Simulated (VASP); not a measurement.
# In2SbAs (P-4m2) in VASP: notebook, part 2 of 2

VASP 6.6.1.

## (3) Single point, r2SCAN (32.77 Å³/atom)

This run uses another cell than the first one, of 32.77 Å³/atom.

POSCAR reads:

```
In2SbAs
1.0
    4.5268015043      0.0000000000      0.0000000000
    0.0000000000      4.5268015043      0.0000000000
    0.0000000000      0.0000000000      6.3958296435
As In Sb
1 2 1
Direct
    0.0000000000      0.0000000000      0.0000000000
    0.0000000000      0.5000000000      0.7668656601
    0.5000000000      0.0000000000      0.2331343399
    0.5000000000      0.5000000000      0.5000000000
```

INCAR.step1 reads:

```
ALGO = Normal ; EDIFF = 1E-4
ENCUT = 520 ; GGA = PE
ISMEAR = -1 ; LASPH = T
LCHARG = F ; LREAL = F
LWAVE = T ; NBANDS = 26
NELM = 60 ; PREC = Accurate
SIGMA = 0.02
```

INCAR.step2 reads:

```
ALGO = Normal ; EDIFF = 1E-6
ENCUT = 520 ; ISIF = 2
ISMEAR = -1 ; ISTART = 1
LASPH = T ; LCHARG = F
LMIXTAU = T ; LREAL = F
LWAVE = F ; METAGGA = R2SCAN
NBANDS = 26 ; NELM = 60
PREC = Accurate ; SIGMA = 0.02
```

KPOINTS reads:

```
k-points
0
Gamma
  6 6 4
```

Potentials or basis: VASP PAW PBE potentials, release 64 (As, In_d, Sb).

Run with:

```
> cat potpaw_PBE.64/As/POTCAR potpaw_PBE.64/In_d/POTCAR potpaw_PBE.64/Sb/POTCAR > POTCAR
> cp INCAR.step1 INCAR
> mpirun -np 1 vasp_std > vasp.out
> cp INCAR.step2 INCAR
> mpirun -np 1 vasp_std > vasp.out
```

OUTCAR:

```text
EDIFF = 1E-6
   ENCUT = 520
   ISIF = 2
   ISMEAR = -1
   ISTART = 1
   LASPH = T
   LREAL = F
   METAGGA = R2SCAN
   NELM = 60
   PREC = Accurate

 ion  position               nearest neighbor table
   1  0.000  0.000  0.000-   2 2.71   3 2.71   2 2.71   3 2.71
   2  0.000  0.500  0.767-   1 2.71   1 2.71   4 2.83   4 2.83
   3  0.500  0.000  0.233-   1 2.71   1 2.71   4 2.83   4 2.83
   4  0.500  0.500  0.500-   2 2.83   3 2.83   3 2.83   2 2.83

  LATTYP: Found a simple tetragonal cell.
 ALAT       =     4.5268015043
 C/A-ratio  =     1.4128805156

  Lattice vectors:

 A1 = (   4.5268015043,   0.0000000000,   0.0000000000)
 A2 = (   0.0000000000,   4.5268015043,   0.0000000000)
 A3 = (   0.0000000000,   0.0000000000,   6.3958296435)

Analysis of symmetry for initial positions (statically):
=====================================================================
 Subroutine PRICEL returns:
 Original cell was already a primitive cell.

 Routine SETGRP: Setting up the symmetry group for a
 simple tetragonal supercell.

 Subroutine GETGRP returns: Found  8 space group operations
 (whereof  8 operations were pure point group operations)
 out of a pool of 16 trial point group operations.

The static configuration has the point symmetry D_2d.

Analysis of symmetry for dynamics (positions and initial velocities):
=====================================================================
 Subroutine PRICEL returns:
 Original cell was already a primitive cell.

 Routine SETGRP: Setting up the symmetry group for a
 simple tetragonal supercell.

 Subroutine GETGRP returns: Found  8 space group operations
 (whereof  8 operations were pure point group operations)
 out of a pool of 16 trial point group operations.

The dynamic configuration has the point symmetry D_2d.

 Subroutine INISYM returns: Found  8 space group operations
 (whereof  8 operations are pure point group operations),
 and found     1 'primitive' translations

----------------------------------------------------------------------------------------

                                     Primitive cell

  volume of cell :     131.0629

  direct lattice vectors                    reciprocal lattice vectors
     4.526801504  0.000000000  0.000000000     0.220906527  0.000000000  0.000000000
     0.000000000  4.526801504  0.000000000     0.000000000  0.220906527  0.000000000
     0.000000000  0.000000000  6.395829643     0.000000000  0.000000000  0.156351882

  length of vectors
     4.526801504  4.526801504  6.395829643     0.220906527  0.220906527  0.156351882

  position of ions in fractional coordinates (direct lattice)
     0.000000000  0.000000000  0.000000000
     0.000000000  0.500000000  0.766865660
     0.500000000  0.000000000  0.233134340
     0.500000000  0.500000000  0.500000000

  ion indices of the primitive-cell ions
   primitive index   ion index
                 1           1
                 2           2
                 3           3
                 4           4

----------------------------------------------------------------------------------------

 KPOINTS: k-points

Automatic generation of k-mesh.
 Grid dimensions read from file:
 generate k-points for:    6    6    4

 Generating k-lattice:

  Cartesian coordinates                     Fractional coordinates (reciprocal lattice)
     0.036817755  0.000000000  0.000000000     0.166666667  0.000000000  0.000000000
     0.000000000  0.036817755  0.000000000     0.000000000  0.166666667  0.000000000
     0.000000000  0.000000000  0.039087970     0.000000000  0.000000000  0.250000000

  Length of vectors
     0.036817755  0.036817755  0.039087970

  Shift w.r.t. Gamma in fractional coordinates (k-lattice)
     0.000000000  0.000000000  0.000000000

 Subroutine IBZKPT returns following result:
 ===========================================

 Found     30 irreducible k-points:

 Following reciprocal coordinates:
            Coordinates               Weight
  0.000000  0.000000  0.000000      1.000000
  0.166667  0.000000  0.000000      4.000000
  0.333333  0.000000  0.000000      4.000000
  0.500000  0.000000  0.000000      2.000000
  0.166667  0.166667  0.000000      4.000000
  0.333333  0.166667  0.000000      8.000000
[... 16 lines left out ...]
  0.333333  0.000000  0.500000      4.000000
  0.500000  0.000000  0.500000      2.000000
 [... further k-points ...]
   k-points           NKPTS =     30   k-points in BZ     NKDIM =     30   number of bands    NBANDS=     26
   number of dos      NEDOS =    301   number of ions     NIONS =      4
   total plane-waves  NPLWV =  62208
   dimension x,y,z NGX =    36 NGY =   36 NGZ =   48
   dimension x,y,z NGXF=    72 NGYF=   72 NGZF=   96
   ions per type =               1   2   1
   NGX,Y,Z   is equivalent  to a cutoff of  13.22, 13.22, 12.48 a.u.
   NGXF,Y,Z  is equivalent  to a cutoff of  26.44, 26.44, 24.95 a.u.
 SYSTEM =  unknown system
   PREC   = accura    normal or accurate (medium, high low for compatibility)
   ISTART =      1    job   : 0-new  1-cont  2-samecut
   ICHARG =      0    charge: 1-file 2-atom 10-const
   ISPIN  =      1    spin polarized calculation?
   LNONCOLLINEAR =      F non collinear calculations
   LSORBIT =      F    spin-orbit coupling
   LASPH  =      T    aspherical Exc in radial PAW
   ENCUT  =  520.0 eV  38.22 Ry    6.18 a.u.   8.42  8.42 11.89*2*pi/ulx,y,z
   NELM   =     60;   NELMIN=  2; NELMDL=  0     # of ELM steps
   EDIFF  = 0.1E-05   stopping-criterion for ELM
   LREAL  =      F    real-space projection
   EDIFFG = 0.1E-04   stopping-criterion for IOM
   NSW    =      0    number of steps for IOM
   IBRION =     -1    ionic relax: 0-MD 1-quasi-New 2-CG
   NFREE  =      0    steps in history (QN), initial steepest desc. (CG)
   ISIF   =      2    stress and relaxation
   ISYM   =      2    0-nonsym 1-usesym 2-fastsym
   POTIM  = 0.5000    time-step for ionic-motion
   TEBEG  =    0.0;   TEEND  =   0.0 temperature during run
   PSTRESS=    0.0 pullay stress
   NELECT =      36.0000    total number of electrons
   NUPDOWN=      -1.0000    fix difference up-down
   EMIN   =  10.00;   EMAX   =-10.00  energy-range for DOS
   EFERMI =   0.00;   METHOD = LEGACY
   ISMEAR =    -1;   SIGMA  =   0.02  broadening in eV -4-tet -1-fermi 0-gaus
   EFERMI_NEDOS =   21; number of points for ismear=-14 and -15
   IALGO  =     38    algorithm
   IMIX   =      4    mixing-type and parameters
     AMIX     =   0.40;   BMIX     =  1.00
     AMIX_MAG =   1.60;   BMIX_MAG =  1.00
  volume/ion in A,a.u.               =      32.77       221.11
  Fermi-wavevector in a.u.,A,eV,Ry     =   1.064182  2.011012 15.408359  1.132482
  Thomas-Fermi vector in A             =   2.199691
   LORBIT       =      0    0 simple, 1 ext, 2 COOP (PROOUT), +10 PAW based schemes
   METAGGA = R2SCAN    functional components
   LHFCALC =     F    Hartree Fock is set to
   AEXX    =    0.0000 exact exchange contribution
   IVDW    =     0    specifies the selected vdW correction
   LEPSILON=     F    determine dielectric tensor
   LRPA    =     F    only Hartree local field effects (RPA)
 non-spin polarized calculation
  energy-cutoff  :      520.00
  volume of cell :      131.06
 maximum number of plane-waves:      3563
 NGX is ok and might be reduce to    36
   NGX = 17   NGY = 17   NGZ = 23

 number of electron      36.0000012 magnetization

 Free energy of the ion-electron system (eV)
  ---------------------------------------------------
  ext. energy  EPLUGINS =         0.00000000
  ---------------------------------------------------
  free energy    TOTEN  =       -86.70125499 eV

  energy without entropy =      -86.70077681  energy(sigma->0) =      -86.70101590

 E-fermi :   4.0690     XC(G=0):  -9.1584

 val. band max:        4.0663951796   @ k =   0.0000   0.0000   0.0000
 cond. band min:       4.5377540218   @ k =   0.5000   0.0000   0.5000
 fundamental gap:      0.4713588422
 Fermi energy:         4.0690079275

 k-point     1 :       0.0000    0.0000    0.0000
  band No.  band energies     occupation
      1     -10.9765      2.00000
      2     -10.8709      2.00000
      3     -10.8709      2.00000
      4     -10.8647      2.00000
      5     -10.8149      2.00000
      6     -10.8149      2.00000
[... 685 lines left out ...]
     25      10.5010      0.00000
     26      11.1254      0.00000

 [... further k-points ...]

------------------------ aborting loop because EDIFF is reached ----------------------------------------

  FORCE on cell =-STRESS in cart. coord.  units (eV):
  Direction    XX          YY          ZZ          XY          YZ          ZX
  --------------------------------------------------------------------------------------
  -------------------------------------------------------------------------------------
  Total       -1.1143652     -1.1143652     -1.1132156      0.0000000      0.0000000      0.0000000
  in kB      -13.6225474    -13.6225474    -13.6084947      0.0000000      0.0000000      0.0000000
  external PRESSURE =     -13.6178632 kB  Pullay stress =       0.0000000 kB

 VOLUME and BASIS-vectors are now :
 -----------------------------------------------------------------------------
  energy-cutoff  :      520.00
  volume of cell :      131.06
      direct lattice vectors                 reciprocal lattice vectors
     4.526801504  0.000000000  0.000000000     0.220906527  0.000000000  0.000000000
     0.000000000  4.526801504  0.000000000     0.000000000  0.220906527  0.000000000
     0.000000000  0.000000000  6.395829643     0.000000000  0.000000000  0.156351882

 POSITION                                       TOTAL-FORCE (eV/Angst)
 -----------------------------------------------------------------------------------
      0.00000      0.00000      0.00000         0.000000      0.000000      0.000000
      0.00000      2.26340      4.90474         0.000000      0.000000     -0.016031
      2.26340      0.00000      1.49109        -0.000000      0.000000      0.016031
      2.26340      2.26340      3.19791         0.000000     -0.000000      0.000000
 -----------------------------------------------------------------------------------
    total drift:                                0.000000      0.000000      0.000000

  FREE ENERGIE OF THE ION-ELECTRON SYSTEM (eV)
  ---------------------------------------------------
  free  energy   TOTEN  =       -86.7012549899 eV

  energy  without entropy=      -86.7007768098  energy(sigma->0) =      -86.70101590
```

It took 1.8 min on 1 thread of Intel Xeon 6975P-C (Granite Rapids), shared host; peak memory 0.32 GiB.

Results:

- Free energy: -86.7013 eV
- Pressure: -1.4 GPa
- Largest force: 0.016 eV/Å
- Band gap on the k mesh: zero (filled and empty bands touch)

Forces on the atoms (eV/Å):
```
As   0.000  0.000  0.000
In   0.000  0.000 -0.016
In   0.000  0.000  0.016
Sb   0.000  0.000  0.000
```

Caveat: semilocal functionals underestimate gaps, so a narrow gap can read as zero; the PAW data sets were made with another functional, which shifts forces and pressure a little; spin-orbit coupling is left out, which moves the levels of the heavy elements.

## (4) Single point, r2SCAN (33.72 Å³/atom)

This run uses another cell than the first one, of 33.72 Å³/atom.

POSCAR reads:

```
In2SbAs
1.0
    4.5703311121      0.0000000000      0.0000000000
    0.0000000000      4.5703311121      0.0000000000
    0.0000000000      0.0000000000      6.4573317783
As In Sb
1 2 1
Direct
    0.0000000000      0.0000000000      0.0000000000
    0.0000000000      0.5000000000      0.7668656601
    0.5000000000      0.0000000000      0.2331343399
    0.5000000000      0.5000000000      0.5000000000
```

INCAR.step1 reads:

```
SYSTEM = In2SbAs
PREC     = Accurate       ! precision mode
ENCUT    = 520            ! plane-wave cutoff, eV
ISMEAR   = -1             ! smearing method
SIGMA    = 0.02           ! smearing width, eV
LREAL    = .False.        ! projectors in reciprocal space
LASPH    = .True.         ! aspherical terms in the spheres
NELM     = 60             ! most SCF steps
NBANDS   = 26             ! bands
GGA      = PE             ! functional
ALGO     = Normal         ! electronic algorithm
EDIFF    = 1E-4           ! SCF threshold, eV
LWAVE    = .True.         ! write WAVECAR
LCHARG   = .False.        ! write CHGCAR
```

INCAR.step2 reads:

```
SYSTEM = In2SbAs
PREC     = Accurate       ! precision mode
ENCUT    = 520            ! plane-wave cutoff, eV
EDIFF    = 1E-6           ! SCF threshold, eV
ISMEAR   = -1             ! smearing method
SIGMA    = 0.02           ! smearing width, eV
LREAL    = .False.        ! projectors in reciprocal space
LASPH    = .True.         ! aspherical terms in the spheres
NELM     = 60             ! most SCF steps
ALGO     = Normal         ! electronic algorithm
ISIF     = 2              ! what is computed and relaxed
LWAVE    = .False.        ! write WAVECAR
LCHARG   = .False.        ! write CHGCAR
METAGGA  = R2SCAN         ! meta-GGA
LMIXTAU  = .True.       
NBANDS   = 26             ! bands
ISTART   = 1
```

KPOINTS reads:

```
Automatic mesh
0
Gamma
  6 6 4
  0 0 0
```

Run with:

```
> cat potpaw_PBE.64/As/POTCAR potpaw_PBE.64/In_d/POTCAR potpaw_PBE.64/Sb/POTCAR > POTCAR
> cp INCAR.step1 INCAR
> mpirun -np 1 vasp_std > vasp.out
> cp INCAR.step2 INCAR
> mpirun -np 1 vasp_std > vasp.out
```

Run time: 1.8 min. Hardware: 1 thread of Intel Xeon 6975P-C (Granite Rapids), shared host; peak memory 0.32 GiB.

The run converged. Its results:

* Free energy: -86.6552 eV
* Pressure: -2.5 GPa
* Largest force: 0.033 eV/Å
* Band gap on the k mesh: zero (filled and empty bands touch)

Forces on the atoms (eV/Å):
```
As   0.000  0.000  0.000
In   0.000  0.000 -0.033
In   0.000  0.000  0.033
Sb   0.000  0.000  0.000
```

Levels at points of the mesh, in eV from the Fermi level:
```
           k point  band 15  band 16  band 17  band 18  band 19  band 20  band 21  band 22
(0.00, 0.00, 0.00)    -2.20    -0.47    -0.07     0.00     0.00     1.81     1.90     3.64
(0.50, 0.00, 0.00)    -2.62    -2.50    -1.38    -0.64     1.94     2.73     4.49     4.56
(0.50, 0.50, 0.00)    -2.24    -2.13    -2.13    -2.01     1.62     1.85     1.85     1.88
(0.00, 0.00, 0.50)    -1.69    -1.69    -0.99    -0.99     1.83     2.15     2.50     3.12
(0.50, 0.00, 0.50)    -1.34    -0.96    -0.95    -0.57     0.43     1.16     4.29     4.33
(0.50, 0.50, 0.50)    -2.68    -2.68    -2.57    -2.56     3.69     3.69     4.16     4.46
```

Caveat: semilocal functionals underestimate gaps, so a narrow gap can read as zero; the PAW data sets were made with another functional, which shifts forces and pressure a little; spin-orbit coupling is left out, which moves the levels of the heavy elements.

## (5) Overview

| cell | gap on the mesh (eV) | pressure (GPa) | largest force (eV/Å) |
| --- | --- | --- | --- |
| a = 4.482, b = 4.482, c = 6.333 Å, 4 atoms | none | 0.0 | - |
| a = 4.527, b = 4.527, c = 6.396 Å, 4 atoms | none | -1.4 | 0.02 |
| a = 4.570, b = 4.570, c = 6.457 Å, 4 atoms | none | -2.5 | 0.03 |

Alike in all rows: task single point; level r2SCAN; potentials or basis VASP PAW PBE potentials, release 64 (As, In_d, Sb); no spin polarisation; k mesh 6 × 6 × 4; cutoff (eV) 520; smearing fermi-dirac 0.02 eV.

Caveats: semilocal functionals underestimate gaps, so a narrow gap can read as zero; the PAW data sets were made with another functional, which shifts forces and pressure a little; spin-orbit coupling is left out, which moves the levels of the heavy elements.

Total energies depend on the potentials used, so only differences within one code and one set of settings carry meaning.
